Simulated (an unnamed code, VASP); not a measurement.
# HfH in VASP and in the unnamed code

The input INCAR:

```
PREC     = Accurate       # precision mode
ENCUT    = 600            # plane-wave cutoff, eV
EDIFF    = 1E-6           # SCF threshold, eV
ISMEAR   = 0              # smearing method
SIGMA    = 0.1            # smearing width, eV
LREAL    = F              # projectors in reciprocal space
LASPH    = T              # aspherical terms in the spheres
NELM     = 60             # most SCF steps
ALGO     = Normal         # electronic algorithm
ISIF     = 3              # what is computed and relaxed
LWAVE    = F              # write WAVECAR
LCHARG   = F              # write CHGCAR
GGA      = PE             # functional
IBRION   = 2              # ionic algorithm
NSW      = 100            # ionic steps
EDIFFG   = -0.01          # ionic threshold
```

File KPOINTS:

```
regular mesh
0
Gamma
  22 22 22
```

POSCAR

```
HfH
1.0
    0.0000000000      2.2642844528      2.2642844528
    2.2642844528      0.0000000000      2.2642844528
    2.2642844528      2.2642844528      0.0000000000
Hf H
1 1
Direct
    0.0000000000      0.0000000000      0.0000000000
    0.5000000000      0.5000000000      0.5000000000
```

Input for the unnamed code:

```yaml
crystal:
  lattice:
    - [0.0, 2.2642844528, 2.2642844528]
    - [2.2642844528, 0.0, 2.2642844528]
    - [2.2642844528, 2.2642844528, 0.0]
  atoms:
    - { symbol: Hf, position: [0.0, 0.0, 0.0] }
    - { symbol: H, position: [0.5, 0.5, 0.5] }
basis:
  ecutwfc: 420
kpoints:
  mp_grid: { grid: [22, 22, 22] }
hamiltonian:
  xc: pbe
scf:
  occupations: { method: gaussian, width: 0.1 }
output:
  forces: true
  stress: true
  eigenvalues: true
  write_density: true
  write_potential: true
  elf: true
  volumetric_format: npy
relax:
  adjacent_minimum: "off"
  f_tol: 0.01
  max_steps: 80
  cell: { stress_tol: 0.05 }
```

Change from the starting cell: species swapped into the NaH type (Fm-3m, No. 225).

Alike in both runs: task relaxation of cell and atoms; functional PBE; k mesh 22 × 22 × 22; occupations gaussian, width 0.1 eV; no spin polarisation.

```csv
,VASP,unnamed code
version,VASP 6.6.1,unnamed code
potentials or method,"VASP PAW PBE potentials, release 64 (Hf_pv, H)","scalar-relativistic, plane waves, PAW"
plane-wave cutoff (eV),600,420
valence electrons in the cell,11,27
```

```tsv
	VASP	unnamed code	unnamed code less VASP
gap on the k mesh at the Fermi level, each at its own relaxed structure (eV)	none	none	-
relaxed volume (Å³/atom)	11.66	11.72	+0.059
relaxed length of the cell vector where the two differ most in proportion (Å)	3.207	3.213	+0.0054
```

A gap of «none» marks a metal or a gap that the smearing closes. VASP's potentials hold 11 valence electrons a cell and the unnamed code's 27, so a difference there can come from the potentials and not from the codes.

Spin-orbit coupling is off throughout.

Cost of the runs:

|  | VASP | unnamed code |
| --- | --- | --- |
| wall time | not given | 48 s |
| run on | 1 core | 1 thread |
| processor | virtual AMD Turin | Arm Neoverse V1 |
| launch command | `mpirun -np 1 vasp_std > vasp.out` | `dft run input.yaml --threads 1 --pin off --max-ram 2560MiB --backend cpu --events-out ev --progress --plain --runs-dir out` |

Each time is that of a single run on a host shared with other jobs, which can slow it. The unnamed code's time covers its whole relaxation, of 5 steps. The unnamed code was a development build.
